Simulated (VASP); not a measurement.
# SiRu (Pm-3m) in VASP: single point with PBE

Aim: the single point of SiRu with PBE.

Everything below comes from runs of VASP 6.6.1. Logs are shortened: lines on timing, memory, paths and dates and some standing lists are left out, and cuts for length are marked.

## 1. The cell of the first run

Symmetry: Pm-3m, No. 221, cubic system. The conventional cell has a = 2.916 Å, b = 2.916 Å, c = 2.916 Å, α = 90.00°, β = 90.00°, γ = 90.00°. Si (site symmetry m-3m) has 8 Ru at 2.53 Å and 6 Si at 2.92 Å within 3.3 Å. Within 3.3 Å of Ru (site symmetry m-3m) lie 8 Si at 2.53 Å and 6 Ru at 2.92 Å.

## 2. Single point, PBE

INCAR

```
PREC = Accurate
ENCUT = 520
EDIFF = 1E-7
ISMEAR = 0
SIGMA = 0.1
LREAL = Auto
LASPH = True
NELM = 100
ALGO = Normal
ISIF = 2
LWAVE = False
LCHARG = False
GGA = PE
ISYM = 0
NBANDS = 86
```

KPOINTS

```
Automatic mesh
0
Gamma
  4 4 4
  0.5 0.5 0.5
```

POSCAR

```
SiRu
1.0
    0.0000000000      0.0000000000      5.8322481400
    5.8322481400      0.0000000000      0.0000000000
    0.0000000000      5.8322481400      0.0000000000
Si Ru
8 8
Direct
    0.2500000000      0.2500000000      0.2500000000
    0.7500000000      0.2500000000      0.2500000000
    0.2500000000      0.2500000000      0.7500000000
    0.7500000000      0.2500000000      0.7500000000
    0.2500000000      0.7500000000      0.2500000000
    0.7500000000      0.7500000000      0.2500000000
    0.2500000000      0.7500000000      0.7500000000
    0.7500000000      0.7500000000      0.7500000000
    0.0000000000      0.0000000000      0.0000000000
    0.5000000000      0.0000000000      0.0000000000
    0.0000000000      0.0000000000      0.5000000000
    0.5000000000      0.0000000000      0.5000000000
    0.0000000000      0.5000000000      0.0000000000
    0.5000000000      0.5000000000      0.0000000000
    0.0000000000      0.5000000000      0.5000000000
    0.5000000000      0.5000000000      0.5000000000
```

Potentials or basis: VASP PAW PBE potentials, release 64 (Si, Ru_pv).

On the command line:

```bash
$ cat potpaw_PBE.64/Si/POTCAR potpaw_PBE.64/Ru_pv/POTCAR > POTCAR
$ mpirun -np 1 vasp_std > vasp.out
```

OUTCAR:

```text
PREC = Accurate
   ENCUT = 520
   EDIFF = 1E-7
   ISMEAR = 0
   LREAL = Auto
   LASPH = True
   NELM = 100
   ISIF = 2
   GGA = PE
   ISYM = 0

 ion  position               nearest neighbor table
   1  0.250  0.250  0.250-   9 2.53  10 2.53  11 2.53  12 2.53  13 2.53  14 2.53  15 2.53  16 2.53
                             5 2.92   2 2.92   3 2.92   3 2.92   5 2.92   2 2.92
   2  0.750  0.250  0.250-   9 2.53  10 2.53  11 2.53  12 2.53  13 2.53  14 2.53  15 2.53  16 2.53
                             6 2.92   1 2.92   4 2.92   4 2.92   6 2.92   1 2.92
   3  0.250  0.250  0.750-   9 2.53  10 2.53  11 2.53  12 2.53  13 2.53  14 2.53  15 2.53  16 2.53
                             7 2.92   1 2.92   4 2.92   1 2.92   7 2.92   4 2.92
   4  0.750  0.250  0.750-   9 2.53  10 2.53  11 2.53  12 2.53  13 2.53  14 2.53  15 2.53  16 2.53
                             8 2.92   2 2.92   3 2.92   2 2.92   8 2.92   3 2.92
   5  0.250  0.750  0.250-   9 2.53  10 2.53  11 2.53  12 2.53  13 2.53  14 2.53  15 2.53  16 2.53
                             7 2.92   1 2.92   6 2.92   7 2.92   1 2.92   6 2.92
   6  0.750  0.750  0.250-   9 2.53  10 2.53  11 2.53  12 2.53  13 2.53  14 2.53  15 2.53  16 2.53
                             8 2.92   2 2.92   5 2.92   8 2.92   2 2.92   5 2.92
   7  0.250  0.750  0.750-   9 2.53  10 2.53  11 2.53  12 2.53  13 2.53  14 2.53  15 2.53  16 2.53
                             8 2.92   3 2.92   5 2.92   5 2.92   3 2.92   8 2.92
   8  0.750  0.750  0.750-   9 2.53  10 2.53  11 2.53  12 2.53  13 2.53  14 2.53  15 2.53  16 2.53
                             7 2.92   4 2.92   6 2.92   6 2.92   4 2.92   7 2.92
   9  0.000  0.000  0.000-   1 2.53   2 2.53   3 2.53   4 2.53   5 2.53   6 2.53   7 2.53   8 2.53
                            10 2.92  11 2.92  13 2.92  11 2.92  13 2.92  10 2.92
  10  0.500  0.000  0.000-   1 2.53   2 2.53   3 2.53   4 2.53   5 2.53   6 2.53   7 2.53   8 2.53
                             9 2.92  12 2.92  14 2.92  12 2.92  14 2.92   9 2.92
  11  0.000  0.000  0.500-   1 2.53   2 2.53   3 2.53   4 2.53   5 2.53   6 2.53   7 2.53   8 2.53
                             9 2.92  12 2.92  15 2.92   9 2.92  15 2.92  12 2.92
  12  0.500  0.000  0.500-   1 2.53   2 2.53   3 2.53   4 2.53   5 2.53   6 2.53   7 2.53   8 2.53
                            10 2.92  11 2.92  16 2.92  10 2.92  16 2.92  11 2.92
  13  0.000  0.500  0.000-   1 2.53   2 2.53   3 2.53   4 2.53   5 2.53   6 2.53   7 2.53   8 2.53
                             9 2.92  14 2.92  15 2.92  15 2.92   9 2.92  14 2.92
  14  0.500  0.500  0.000-   1 2.53   2 2.53   3 2.53   4 2.53   5 2.53   6 2.53   7 2.53   8 2.53
                            10 2.92  13 2.92  16 2.92  16 2.92  10 2.92  13 2.92
  15  0.000  0.500  0.500-   1 2.53   2 2.53   3 2.53   4 2.53   5 2.53   6 2.53   7 2.53   8 2.53
                            11 2.92  13 2.92  16 2.92  13 2.92  11 2.92  16 2.92
  16  0.500  0.500  0.500-   1 2.53   2 2.53   3 2.53   4 2.53   5 2.53   6 2.53   7 2.53   8 2.53
                            12 2.92  14 2.92  15 2.92  14 2.92  12 2.92  15 2.92

IMPORTANT INFORMATION: All symmetrisations will be switched off!
NOSYMM: (Re-)initialisation of all symmetry stuff for point group C_1.

----------------------------------------------------------------------------------------

                                     Primitive cell

  volume of cell :     198.3846

  direct lattice vectors                    reciprocal lattice vectors
     0.000000000  0.000000000  5.832248140     0.000000000  0.000000000  0.171460469
     5.832248140  0.000000000  0.000000000     0.171460469  0.000000000  0.000000000
     0.000000000  5.832248140  0.000000000     0.000000000  0.171460469  0.000000000

  length of vectors
     5.832248140  5.832248140  5.832248140     0.171460469  0.171460469  0.171460469

  position of ions in fractional coordinates (direct lattice)
     0.250000000  0.250000000  0.250000000
     0.750000000  0.250000000  0.250000000
     0.250000000  0.250000000  0.750000000
     0.750000000  0.250000000  0.750000000
     0.250000000  0.750000000  0.250000000
     0.750000000  0.750000000  0.250000000
[... 8 lines left out ...]
     0.000000000  0.500000000  0.500000000
     0.500000000  0.500000000  0.500000000

  ion indices of the primitive-cell ions
   primitive index   ion index
                 1           1
                 2           2
                 3           3
                 4           4
                 5           5
                 6           6
[... 8 lines left out ...]
                15          15
                16          16

----------------------------------------------------------------------------------------

 KPOINTS: Automatic mesh

Automatic generation of k-mesh.
 Grid dimensions read from file:
 generate k-points for:    4    4    4

 Generating k-lattice:

  Cartesian coordinates                     Fractional coordinates (reciprocal lattice)
     0.000000000  0.000000000  0.042865117     0.250000000  0.000000000  0.000000000
     0.042865117  0.000000000  0.000000000     0.000000000  0.250000000  0.000000000
     0.000000000  0.042865117  0.000000000     0.000000000  0.000000000  0.250000000

  Length of vectors
     0.042865117  0.042865117  0.042865117

  Shift w.r.t. Gamma in fractional coordinates (k-lattice)
     0.500000000  0.500000000  0.500000000

 Subroutine IBZKPT returns following result:
 ===========================================

 Found     32 irreducible k-points:

 Following reciprocal coordinates:
            Coordinates               Weight
  0.125000  0.125000  0.125000      2.000000
 -0.125000  0.125000  0.125000      2.000000
 -0.125000 -0.125000  0.125000      2.000000
  0.125000 -0.125000  0.125000      2.000000
  0.375000  0.125000  0.125000      2.000000
  0.125000  0.375000  0.125000      2.000000
[... 16 lines left out ...]
 -0.375000 -0.375000  0.125000      2.000000
 -0.125000 -0.375000  0.375000      2.000000
 [... further k-points ...]
   k-points           NKPTS =     32   k-points in BZ     NKDIM =     32   number of bands    NBANDS=     86
   number of dos      NEDOS =    301   number of ions     NIONS =     16
   total plane-waves  NPLWV = 110592
   dimension x,y,z NGX =    48 NGY =   48 NGZ =   48
   dimension x,y,z NGXF=    96 NGYF=   96 NGZF=   96
   ions per type =               8   8
   NGX,Y,Z   is equivalent  to a cutoff of  13.68, 13.68, 13.68 a.u.
   NGXF,Y,Z  is equivalent  to a cutoff of  27.36, 27.36, 27.36 a.u.
 SYSTEM =  unknown system
   PREC   = accura    normal or accurate (medium, high low for compatibility)
   ISTART =      0    job   : 0-new  1-cont  2-samecut
   ICHARG =      2    charge: 1-file 2-atom 10-const
   ISPIN  =      1    spin polarized calculation?
   LNONCOLLINEAR =      F non collinear calculations
   LSORBIT =      F    spin-orbit coupling
   LASPH  =      T    aspherical Exc in radial PAW
   ENCUT  =  520.0 eV  38.22 Ry    6.18 a.u.  10.84 10.84 10.84*2*pi/ulx,y,z
   NELM   =    100;   NELMIN=  2; NELMDL= -5     # of ELM steps
   EDIFF  = 0.1E-06   stopping-criterion for ELM
   LREAL  =      T    real-space projection
   EDIFFG = 0.1E-05   stopping-criterion for IOM
   NSW    =      0    number of steps for IOM
   IBRION =     -1    ionic relax: 0-MD 1-quasi-New 2-CG
   NFREE  =      0    steps in history (QN), initial steepest desc. (CG)
   ISIF   =      2    stress and relaxation
   ISYM   =      0    0-nonsym 1-usesym 2-fastsym
   POTIM  = 0.5000    time-step for ionic-motion
   TEBEG  =    0.0;   TEEND  =   0.0 temperature during run
   PSTRESS=    0.0 pullay stress
   NELECT =     144.0000    total number of electrons
   NUPDOWN=      -1.0000    fix difference up-down
   EMIN   =  10.00;   EMAX   =-10.00  energy-range for DOS
   EFERMI =   0.00;   METHOD = LEGACY
   ISMEAR =     0;   SIGMA  =   0.10  broadening in eV -4-tet -1-fermi 0-gaus
   EFERMI_NEDOS =   21; number of points for ismear=-14 and -15
   IALGO  =     38    algorithm
   IMIX   =      4    mixing-type and parameters
     AMIX     =   0.40;   BMIX     =  1.00
     AMIX_MAG =   1.60;   BMIX_MAG =  1.00
  volume/ion in A,a.u.               =      12.40        83.67
  Fermi-wavevector in a.u.,A,eV,Ry     =   1.471272  2.780301 29.451737  2.164642
  Thomas-Fermi vector in A             =   2.586428
   LORBIT       =      0    0 simple, 1 ext, 2 COOP (PROOUT), +10 PAW based schemes
   GGA     = PE    functional components
   LHFCALC =     F    Hartree Fock is set to
   AEXX    =    0.0000 exact exchange contribution
   IVDW    =     0    specifies the selected vdW correction
   LEPSILON=     F    determine dielectric tensor
   LRPA    =     F    only Hartree local field effects (RPA)
 non-spin polarized calculation
 Gauss-broadening in eV      SIGMA  =   0.10
  energy-cutoff  :      520.00
  volume of cell :      198.38
 maximum number of plane-waves:      5361
 NGX is ok and might be reduce to    48
   NGX = 21   NGY = 21   NGZ = 21

 number of electron     144.0000018 magnetization

 Free energy of the ion-electron system (eV)
  ---------------------------------------------------
  ext. energy  EPLUGINS =         0.00000000
  ---------------------------------------------------
  free energy    TOTEN  =      -127.08583289 eV

  energy without entropy =     -127.06209695  energy(sigma->0) =     -127.07396492

 E-fermi :  13.6373     XC(G=0): -13.2471

 val. band max:       13.5831652065   @ k =  -0.1250  -0.1250   0.1250
 cond. band min:      13.7150619632   @ k =   0.1250  -0.1250   0.3750
 fundamental gap:      0.1318967567
 Fermi energy:        13.6373464121

 k-point     1 :       0.1250    0.1250    0.1250
  band No.  band energies     occupation
      1     -29.6547      2.00000
      2     -29.6547      2.00000
      3     -29.6547      2.00000
      4     -29.6198      2.00000
      5     -29.6198      2.00000
      6     -29.6198      2.00000
[... 76 lines left out ...]
     83      16.5864      0.00000
     84      16.5864      0.00000

 k-point     2 :      -0.1250    0.1250    0.1250
  band No.  band energies     occupation
      1     -29.6547      2.00000
      2     -29.6547      2.00000
      3     -29.6547      2.00000
      4     -29.6198      2.00000
      5     -29.6198      2.00000
      6     -29.6198      2.00000
[... 1908 lines left out ...]
      1     -29.6344      2.00000
      2     -29.6202      2.00000
      3     -29.6202      2.00000
      4     -29.6067      2.00000
      5     -29.5704      2.00000
      6     -29.5704      2.00000
[... 76 lines left out ...]
     83      15.7508      0.00000
     84      16.3646      0.00000

 [... further k-points ...]

 [bands above 84 left out]

------------------------ aborting loop because EDIFF is reached ----------------------------------------

  FORCE on cell =-STRESS in cart. coord.  units (eV):
  Direction    XX          YY          ZZ          XY          YZ          ZX
  --------------------------------------------------------------------------------------
  -------------------------------------------------------------------------------------
  Total        6.5073056      6.5073298      6.5073463      0.0000062     -0.0000055      0.0000124
  in kB       52.5537618     52.5539570     52.5540903      0.0000503     -0.0000448      0.0001005
  external PRESSURE =      52.5539364 kB  Pullay stress =       0.0000000 kB

 VOLUME and BASIS-vectors are now :
 -----------------------------------------------------------------------------
  energy-cutoff  :      520.00
  volume of cell :      198.38
      direct lattice vectors                 reciprocal lattice vectors
     0.000000000  0.000000000  5.832248140     0.000000000  0.000000000  0.171460469
     5.832248140  0.000000000  0.000000000     0.171460469  0.000000000  0.000000000
     0.000000000  5.832248140  0.000000000     0.000000000  0.171460469  0.000000000

 POSITION                                       TOTAL-FORCE (eV/Angst)
 -----------------------------------------------------------------------------------
      1.45806      1.45806      1.45806         0.000001      0.000001     -0.000001
      1.45806      1.45806      4.37419         0.000001      0.000001      0.000001
      1.45806      4.37419      1.45806         0.000001     -0.000001     -0.000001
      1.45806      4.37419      4.37419         0.000001     -0.000001      0.000001
      4.37419      1.45806      1.45806        -0.000001      0.000001     -0.000001
      4.37419      1.45806      4.37419        -0.000001      0.000001      0.000001
[... 8 lines left out ...]
      2.91612      2.91612      0.00000         0.000001      0.000001     -0.000000
      2.91612      2.91612      2.91612         0.000000      0.000001     -0.000000
 -----------------------------------------------------------------------------------
    total drift:                               -0.000001     -0.000000      0.000000

  FREE ENERGIE OF THE ION-ELECTRON SYSTEM (eV)
  ---------------------------------------------------
  free  energy   TOTEN  =      -127.0858328938 eV

  energy  without entropy=     -127.0620969458  energy(sigma->0) =     -127.07396492
```

It took 17 min on 1 thread of Intel Xeon Platinum 8259CL at 2.50GHz (Skylake/Cascade Lake), shared host; peak memory 0.51 GiB.

Results:

| Quantity | Value |
| --- | --- |
| Free energy | -127.0858 eV |
| Pressure | 5.3 GPa |
| Band gap on the k mesh | 0.13 eV |

Levels at points of the mesh, in eV from the valence-band top:
```csv
k point,band 68,band 69,band 70,band 71,band 72,band 73,band 74,band 75,band 76,band 77
"(0.12, 0.12, 0.12)",-0.90,-0.90,-0.90,0.00,0.00,0.63,0.63,0.63,0.97,0.97
```
